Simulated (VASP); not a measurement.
CdSnO2, 4 atoms in the cell. It takes space group P4/mmm (No. 123, tetragonal). The conventional cell has a = 4.373 Å, b = 4.373 Å, c = 3.066 Å, α = 90.00°, β = 90.00°, γ = 90.00°. Within 3.5 Å of Cd (site symmetry 4/mmm) lie 8 O at 2.67 Å and 2 Cd at 3.07 Å and 8 Sn at 3.45 Å. Within 2.9 Å of Sn (site symmetry 4/mmm) lie 4 O at 2.19 Å. Within 2.9 Å of O (site symmetry mmm) lie 2 Sn at 2.19 Å and 4 Cd at 2.67 Å. 

| Quantity | Value |
| --- | --- |
| Program | VASP 6.6.1 |
| Task | single point |
| Functional | PBE |
| Potentials or basis | VASP PAW PBE potentials, release 64 (Cd, Sn_d, O) |
| Cutoff | 520 eV |
| k mesh | 10 × 10 × 16 |
| Occupations | gaussian, width 0.1 eV |
| Spin | no spin polarisation |
| Dipole correction | no |
| Further INCAR settings | ALGO = Normal; EDIFF = 1e-07; NBANDS = 27 |

Potentials or basis: VASP PAW PBE potentials, release 64 (Cd, Sn_d, O).

Run with:

```console
$ cat potpaw_PBE.64/Cd/POTCAR potpaw_PBE.64/Sn_d/POTCAR potpaw_PBE.64/O/POTCAR > POTCAR
$ mpirun -np 1 vasp_std > vasp.out
```

Hardware: 1 thread of Intel(R) Xeon(R) Platinum 8259CL CPU @ 2.50GHz (Skylake/Cascade Lake), with other jobs on the host.

**Question.** Estimate the wall time of this run.

**Answer.** It took 5.4 min on 1 thread of Intel(R) Xeon(R) Platinum 8259CL CPU @ 2.50GHz (Skylake/Cascade Lake) (shared host), peak memory 0.41 GiB. Counts: scf iterations 16, k points 189.
